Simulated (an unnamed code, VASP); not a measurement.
## One calculation of TaPAu3, two programs

```
CELL_PARAMETERS angstrom
4.62735 0.00000 0.00000
0.00000 4.62735 0.00000
0.00000 0.00000 4.62735
ATOMIC_POSITIONS crystal
Ta 0.00000 0.00000 0.00000
P 0.50000 0.50000 0.50000
Au 0.00000 0.50000 0.50000
Au 0.50000 0.00000 0.50000
Au 0.50000 0.50000 0.00000
```

Alike in both runs: functional PBE; k mesh 8 × 8 × 8; occupations gaussian, width 0.1 eV; no spin polarisation.

The unnamed code relaxed the structure, and its values are those at the end. VASP's run is a single point on that final structure, the one shown.

```csv
,VASP,unnamed code
version,VASP 6.6.1,unnamed code
potentials or method,"VASP PAW PBE potentials, release 64 (Ta_pv, P, Au)","scalar-relativistic, plane waves, PAW"
plane-wave cutoff (eV),520,420
valence electrons in the cell,49,75
```

```csv
,VASP,unnamed code,unnamed code less VASP
gap on the k mesh at the Fermi level (eV),none,none,-
pressure (GPa),-0.2,0.0,+0.15
```

A gap of «none» marks a metal or a gap that the smearing closes. The functional is the same, so the differences come from potentials, cutoffs and numerics. VASP's potentials hold 49 valence electrons a cell and the unnamed code's 75, so a difference there can come from the potentials and not from the codes.

Neither program's run includes spin-orbit coupling.

Run times:

|  | unnamed code | VASP |
| --- | --- | --- |
| wall time | 22 s | not given |
| run on | 1 thread | 1 core |
| processor | Arm Neoverse V1 | Intel Xeon Platinum 8488C (Sapphire Rapids) |
| launch command | `dft run input.yaml --threads 1 --pin off --max-ram 2560MiB --backend cpu --events-out ev --progress --plain --runs-dir out` | `mpirun -np 1 vasp_std > vasp.out` |

Each run was timed once on a shared host, so it is rough. The unnamed code's time covers its whole relaxation, of 2 steps. The unnamed code was a development build. These times show the scale of the cost.
